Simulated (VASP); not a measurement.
Set up this calculation in VASP 6.6.1, as the native input.

- Task: single point
- Functional: PBEsol
- Potentials or basis: VASP PAW PBE potentials, release 64 (Na_pv, F)
- Cutoff: 520 eV
- k mesh: 1 × 1 × 15
- Occupations: gaussian, width 0.05 eV
- Spin: collinear spin
- Starting moments: [0.5, 0.5, 0.5, 0.5] μB
- Dipole correction: no
- Further INCAR settings: ALGO = Normal; EDIFF = 1e-06; NBANDS = 26

The structure of NaF lies in POSCAR:

```
NaF
1.0
   11.2000000000      0.0000000000      0.0000000000
    0.0000000000      9.3000000000      0.0000000000
    0.0000000000      0.0000000000      4.2735903027
Na F
2 2
Direct
    0.4026819067      0.5000000000      0.0000000000
    0.5973180933      0.5000000000      0.5000000000
    0.3966131120      0.5000000000      0.5000000000
    0.6033868880      0.5000000000      0.0000000000
```

One way to write it, as run:

INCAR

```
SYSTEM = NaF
PREC = Accurate
ENCUT = 520
EDIFF = 1E-6
ISMEAR = 0
SIGMA = 0.05
LREAL = .FALSE.
LASPH = .TRUE.
NELM = 200
ALGO = Normal
ISIF = 2
LWAVE = .FALSE.
LCHARG = .FALSE.
ISPIN = 2
MAGMOM = 0.5 0.5 0.5 0.5
LORBIT = 11
GGA = PS
NBANDS = 26
GGA_COMPAT = .FALSE.
```

KPOINTS

```
regular mesh
0
G
  1 1 15
  0 0 0
```

Potentials or basis: VASP PAW PBE potentials, release 64 (Na_pv, F).

The run is started by

```sh
$ cat potpaw_PBE.64/Na_pv/POTCAR potpaw_PBE.64/F/POTCAR > POTCAR
$ mpirun -np 1 vasp_std > vasp.out
```

Results of the run:

- Largest force: 0.079 eV/Å
- Band gap on the k mesh: 5.43 eV
- Net moment: 0.00 μB per cell
- Valence electrons inside the program's atomic spheres: Na 6.04; F 6.08

Caveat: the PAW data sets were made with another functional, which shifts forces and pressure a little.

It took 8.9 min on 1 thread of Intel Xeon 8259CL (shared host), peak memory 0.66 GiB.
